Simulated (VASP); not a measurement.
Runs of VASP 6.6.1 on KI. Symmetry: Fm-3m, No. 225, cubic system. Conventional cell: a = 7.049 Å, b = 7.049 Å, c = 7.049 Å, α = 90.00°, β = 90.00°, γ = 90.00°. Within 4.6 Å of K (site symmetry m-3m) lie 6 I at 3.52 Å. I (site symmetry m-3m) has 6 K at 3.52 Å within 4.6 Å. 

```tsv
task	level	potentials or basis	spin	k mesh	smearing	gap on the mesh (eV)	pressure (GPa)	moment (μB)
electric field gradients	PBE	VASP PAW PBE potentials, release 64 (K_sv, I)	non-collinear, zero start, SOC	8 × 8 × 8	fermi-dirac 0.01 eV	-	0.7	0.00
electric field gradients	LDA	VASP PAW LDA potentials, release 64 (K_sv, I)	off	8 × 8 × 8	fermi-dirac 0.01 eV	3.63	-1.2	-
single point	PBE	VASP PAW PBE potentials, release 64 (K_sv, I)	off	8 × 8 × 8, shifted	fermi-dirac 0.01 eV	(a)	0.7	-
single point	PBE	VASP PAW PBE potentials, release 64 (K_sv, I)	off	8 × 8 × 8	fermi-dirac 0.01 eV	3.98	0.7	-
single point	PBE	VASP PAW PBE potentials, release 64 (K_sv, I)	non-collinear, zero start, SOC	8 × 8 × 8	fermi-dirac 0.01 eV	-	0.7	0.00
single point	LDA	VASP PAW LDA potentials, release 64 (K_sv, I)	off	8 × 8 × 8	tetrahedron	3.63	-1.2	-
electric field gradients	r2SCAN	VASP PAW PBE potentials, release 64 (K_sv, I)	off	8 × 8 × 8	fermi-dirac 0.01 eV	4.63	0.2	-
single point	LDA	VASP PAW LDA potentials, release 64 (K_sv, I)	off	8 × 8 × 8	fermi-dirac 0.01 eV	3.63	-1.2	-
```

Alike in all rows: cell as given; cutoff (eV) 520.

Task: Fill in the values left out.

Result: (a) 4.10.

Caveats: spin-orbit coupling is left out, which moves the levels of the heavy elements (at least some runs); a shifted mesh leaves out Γ, where band edges can lie (at least some runs); the PAW data sets were made with another functional, which shifts forces and pressure a little (at least some runs).

A k mesh can miss the band edges, and rows without SOC leave out spin-orbit coupling on I.

Timing: 8 timed runs behind this (inputs of 2 atoms) took 38 s to 17 min of wall time each (median 1.7 min), on one MPI rank of Intel Xeon Platinum 8488C (Sapphire Rapids). Among them: LDA single point (2 runs), 38 to 41 s each; PBE single point with spin-orbit coupling, 2.8 min; PBE single point (2 runs), 38 s to 17 min each. Launch command of the longest: `mpirun -np 1 vasp_std > vasp.out`. The times give a sense of scale, and aren't a controlled comparison. The hosts were shared with other jobs.
